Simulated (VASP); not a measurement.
The system is NbH2.

```xyz
3
Lattice="0.0000 2.2846 2.2846 2.2846 0.0000 2.2846 2.2846 2.2846 0.0000" Properties=species:S:1:pos:R:3 pbc="T T T"
Nb    0.1142   -0.1142   -0.1142
H     1.0281    1.2565    1.2565
H     3.4268    3.4268    3.4268
```

This cell differs from its parent crystal: shortest bond scaled by 0.8.

Base run:

| Quantity | Value |
| --- | --- |
| Program | VASP 6.6.1 |
| Functional | r2SCAN |
| Potentials or basis | VASP PAW PBE potentials, release 64 (Nb_sv, H) |
| Cutoff | 550 eV |
| k mesh | 10 × 10 × 10 |
| Occupations | fermi-dirac, width 0.05 eV |
| Spin | no spin polarisation |

Its results: band gap on the k mesh zero (an odd number of electrons rules out a gap without spin polarisation); pressure 6.9 GPa; largest force 5.002 eV/Å.

Problem. The run is repeated on the same cell with these changes: cutoff from 550 eV to 440 eV; further incar settings from ALGO = Normal; EDIFF = 1e-06; NBANDS = 14 to ALGO = Normal; EDIFF = 1e-08; NBANDS = 14. What comes out?

Solution. Band gap on the k mesh zero (an odd number of electrons rules out a gap without spin polarisation); pressure 6.4 GPa; largest force 5.010 eV/Å.

Caveats: the cell stands under pressure; the PAW data sets were made with another functional, which shifts forces and pressure a little; an odd number of electrons without spin polarisation forces a metal; a magnetic or distorted state may lie lower.

Time and hardware: of two timed runs behind this (inputs of 3 atoms), the shorter took 1.9 min of wall time and the longer 3.2 min, on one MPI rank of Intel Xeon (Emerald Rapids) or Intel Xeon 8481C. Of these: r2SCAN single point, 3.2 min. Launch command: `mpirun -np 1 vasp_std > vasp.out`. The hosts were shared, so the times are rough.
